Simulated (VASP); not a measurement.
Wanted: the native input for a VASP 6.6.1 run.

```
Task                   : single point
Functional             : RPBE
Dispersion             : D3(BJ)
Potentials or basis    : VASP PAW PBE potentials, release 64 (W_sv)
Cutoff                 : 520 eV
k mesh                 : 12 × 12 × 12
Occupations            : gaussian, width 0.1 eV
Spin                   : non-collinear spin, zero start, spin-orbit coupling
Starting moments       : [[0.0, 0.0, 0.0]] μB
Dipole correction      : no
Further INCAR settings : ALGO = Fast; EDIFF = 1e-07; NBANDS = 25
```

The structure of W lies in POSCAR:

```
W
1.0
   -1.6234631336      1.6234631336      1.6234631336
    1.6234631336     -1.6234631336      1.6234631336
    1.6234631336      1.6234631336     -1.6234631336
W
1
Direct
    0.0000000000      0.0000000000      0.0000000000
```

These files were run (other wordings do the same):

INCAR

```
SYSTEM = W
PREC     = Accurate       ! precision mode
ENCUT    = 520            ! plane-wave cutoff, eV
EDIFF    = 1E-7           ! SCF threshold, eV
ISMEAR   = 0              ! smearing method
SIGMA    = 0.1            ! smearing width, eV
LREAL    = .FALSE.        ! projectors in reciprocal space
LASPH    = .TRUE.         ! aspherical terms in the spheres
NELM     = 150            ! most SCF steps
ALGO     = Fast           ! electronic algorithm
ISIF     = 2              ! what is computed and relaxed
LWAVE    = .FALSE.        ! write WAVECAR
LCHARG   = .FALSE.        ! write CHGCAR
MAGMOM   = 0 0 0          ! initial moments
LORBIT   = 11             ! projections on sites
LSORBIT  = .TRUE.         ! spin-orbit coupling
GGA_COMPAT= .FALSE.      
LORBMOM  = .TRUE.       
LMAXMIX  = 4              ! l up to which the mixer works
GGA      = RP             ! functional
IVDW     = 12             ! dispersion correction
NBANDS   = 25             ! bands
```

KPOINTS

```
regular mesh
0
G
  12 12 12
  0 0 0
```

Potentials or basis: VASP PAW PBE potentials, release 64 (W_sv).

Launch:

```console
$ cat potpaw_PBE.64/W_sv/POTCAR > POTCAR
$ mpirun -np 1 vasp_ncl > vasp.out
```

Results of the run:

```
Pressure                                              : -53.9 GPa
Net moment                                            : 0.00 μB per cell
Valence electrons inside the program's atomic spheres : W 11.93
Dispersion energy per atom                            : -4.447 eV
```

Caveat: three body term missing; the cell stands under tension; the dispersion term is far too large for a dense solid, which distorts pressure and volume; the PAW data sets were made with another functional, which shifts forces and pressure a little.

Wall time 60 s on 1 thread of Intel(R) Xeon(R) 6975P-C (Granite Rapids), with other jobs on the host, peak memory 0.23 GiB.
